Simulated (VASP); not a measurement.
Wanted: the native input for a VASP 6.6.1 run.

```yaml
Task: single point
Functional: PBE
Potentials_or_basis: VASP PAW PBE potentials, release 64 (Li_sv, Se)
Cutoff: 750 eV
k_mesh: 3 × 3 × 3
Occupations: gaussian, width 0.01 eV
Spin: no spin polarisation
Dipole_correction: no
Further_INCAR_settings: ALGO = Normal; EDIFF = 1e-06; NBANDS = 13
```

The structure of Li2Se lies in POSCAR:

```
Li2Se
1.0
    0.0000000000      3.0025000000      3.0025000000
    3.0025000000      0.0000000000      3.0025000000
    3.0025000000      3.0025000000      0.0000000000
Li Se
2 1
Direct
    0.2500000000      0.2500000000      0.2500000000
    0.7500000000      0.7500000000      0.7500000000
    0.0000000000      0.0000000000      0.0000000000
```

One way to write it, as run:

INCAR

```
PREC = Accurate
ENCUT = 750
EDIFF = 1E-6
ISMEAR = 0
SIGMA = 0.01
LREAL = False
LASPH = True
NELM = 120
ALGO = Normal
ISIF = 2
LWAVE = False
LCHARG = False
GGA = PE
NBANDS = 13
GGA_COMPAT = False
```

KPOINTS

```
Automatic mesh
0
Gamma
  3 3 3
```

Potentials or basis: VASP PAW PBE potentials, release 64 (Li_sv, Se).

Command:

```sh
$ cat potpaw_PBE.64/Li_sv/POTCAR potpaw_PBE.64/Se/POTCAR > POTCAR
$ mpirun -np 1 vasp_std > vasp.out
```

It gave:

| Quantity | Value |
| --- | --- |
| Pressure | 0.3 GPa |
| Band gap on the k mesh | 3.37 eV |

Caveat: the k points lie up to 0.60 Å⁻¹ apart; an odd mesh through Γ misses points on the zone boundary, where band edges can lie.

Run time: 11 s on 1 thread of AMD EPYC 7R13 Processor (Zen 3) (shared host), peak memory 0.19 GiB.
